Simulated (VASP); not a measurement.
Here is a VASP 6.6.1 calculation.

File POSCAR:

```
NaAgBr2
1.0
    2.0883638797      1.2057174481      6.6896948059
   -2.0883638797      1.2057174481      6.6896948059
    0.0000000000     -2.4114348962      6.6896948059
Na Ag Br
1 1 2
Direct
    1.0000000000      0.0000000000      0.0000000000
    0.5000000000      0.5000000000      0.5000000000
    0.2475243086      0.2475243086      0.2475243086
    0.7524756914      0.7524756914      0.7524756914
```

The input INCAR.step1:

```
SYSTEM = NaAgBr2
ALGO     = Normal         ! electronic algorithm
EDIFF    = 1E-8           ! SCF threshold, eV
ENCUT    = 500            ! plane-wave cutoff, eV
GGA      = PS             ! functional
ISMEAR   = 0              ! smearing method
LASPH    = .True.         ! aspherical terms in the spheres
LCHARG   = .False.        ! write CHGCAR
LREAL    = .False.        ! projectors in reciprocal space
LWAVE    = .True.         ! write WAVECAR
NELM     = 100            ! most SCF steps
PREC     = Accurate       ! precision mode
SIGMA    = 0.01           ! smearing width, eV
```

The input INCAR.step2:

```
SYSTEM = NaAgBr2
ALGO     = Exact          ! electronic algorithm
EDIFF    = 1E-8           ! SCF threshold, eV
ENCUT    = 500            ! plane-wave cutoff, eV
GGA      = PS             ! functional
ISMEAR   = 0              ! smearing method
ISTART   = 1            
LASPH    = .True.         ! aspherical terms in the spheres
LCHARG   = .False.        ! write CHGCAR
LOPTICS  = .True.         ! frequency-dependent dielectric function
LREAL    = .False.        ! projectors in reciprocal space
LWAVE    = .True.         ! write WAVECAR
NBANDS   = 281            ! bands
NELM     = 1              ! most SCF steps
PREC     = Accurate       ! precision mode
SIGMA    = 0.01           ! smearing width, eV
```

File INCAR.step3:

```
SYSTEM = NaAgBr2
ALGO     = EVGW0          ! electronic algorithm
EDIFF    = 1E-8           ! SCF threshold, eV
ENCUT    = 500            ! plane-wave cutoff, eV
ENCUTGW  = 100.0          ! cutoff of the response function
GGA      = PS             ! functional
ISMEAR   = 0              ! smearing method
ISTART   = 1            
LASPH    = .True.         ! aspherical terms in the spheres
LCHARG   = .False.        ! write CHGCAR
LREAL    = .False.        ! projectors in reciprocal space
LWAVE    = .False.        ! write WAVECAR
NBANDS   = 281            ! bands
NBANDSGW = 25           
NELMGW   = 1            
NOMEGA   = 96             ! frequency points
OMEGAMAX = 20           
PREC     = Accurate       ! precision mode
PRECFOCK = Fast         
SIGMA    = 0.01           ! smearing width, eV
```

File KPOINTS:

```
k-points
0
Gamma
  4 4 4
  0 0 0
```

Potentials or basis: VASP PAW PBE potentials, release 64 (Na_sv_GW, Ag_GW, Br_GW).

Command:

```sh
$ cat potpaw_PBE.64/Na_sv_GW/POTCAR potpaw_PBE.64/Ag_GW/POTCAR potpaw_PBE.64/Br_GW/POTCAR > POTCAR
$ cp INCAR.step1 INCAR
$ mpirun -np 1 vasp_std > vasp.out
$ cp INCAR.step2 INCAR
$ mpirun -np 1 vasp_std > vasp.out
$ cp INCAR.step3 INCAR
$ mpirun -np 1 vasp_std > vasp.out
```

**Question.** Estimate the quasiparticle gap.

**Answer.** 3.83 eV.

**Question.** Estimate the least direct quasiparticle gap.

**Answer.** 3.97 eV.

**Question.** Estimate the least direct gap of the starting levels on the mesh.

**Answer.** 2.11 eV.

**Question.** Predict the band gap of the starting levels on the mesh.

**Answer.** 2.00 eV.

Caveat: the k points lie up to 0.44 Å⁻¹ apart; bands, screening cutoff and mesh are small and nothing is extrapolated, so the quasiparticle values aren't converged.

The VASP run behind this (4 atoms in its input) took 50 min of wall time on one MPI rank of Intel Xeon 6975P-C (Granite Rapids). The host was shared with other jobs.
